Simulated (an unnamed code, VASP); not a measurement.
**One calculation of Li, two programs**

```
CELL_PARAMETERS angstrom
1.51465 0.87448 8.09581
-1.51465 0.87448 8.09581
0.00000 -1.74897 8.09581
ATOMIC_POSITIONS crystal
Li 0.00000 0.00000 0.00000
Li 0.22039 0.22039 0.22039
Li 0.77961 0.77961 0.77961
```

Alike in both runs: task single point; functional PBEsol; k mesh 15 × 15 × 15; occupations gaussian, width 0.1 eV; no spin polarisation.

|  | VASP | unnamed code |
| --- | --- | --- |
| version | VASP 6.6.1 | unnamed code |
| potentials or method | VASP PAW PBE potentials, release 64 (Li_sv) | scalar-relativistic, plane waves, PAW |
| plane-wave cutoff (eV) | 520 | 420 |
| valence electrons in the cell | 9 | 9 |

```csv
,VASP,unnamed code,unnamed code less VASP
gap on the k mesh at the Fermi level (eV),none,none,-
rms of the force components (eV/Å),0.033,0.032,-0.0005
```

VASP's potentials were made for PBE, not for PBEsol. Atom by atom the forces differ by 0.001 eV/Å (rms over components). A gap of «none» marks a metal or a gap that the smearing closes. The functional is the same, so the differences come from potentials, cutoffs and numerics.

Noted on VASP's run: the cutoff is under 1.25 times that of the potentials, so the pressure is a little rough.

Cost of the runs:

- unnamed code: 27 s of wall time on 1 thread (processor not recorded), started by `dft run input.yaml --threads 1 --pin off --max-ram 1331MiB --backend cpu --events-out ev --progress --plain --runs-dir out`.

Each run was timed once on a host shared with other jobs, which can slow it. A run may also have computed things that aren't shown. The unnamed code was a development build. These times show the scale of the cost.
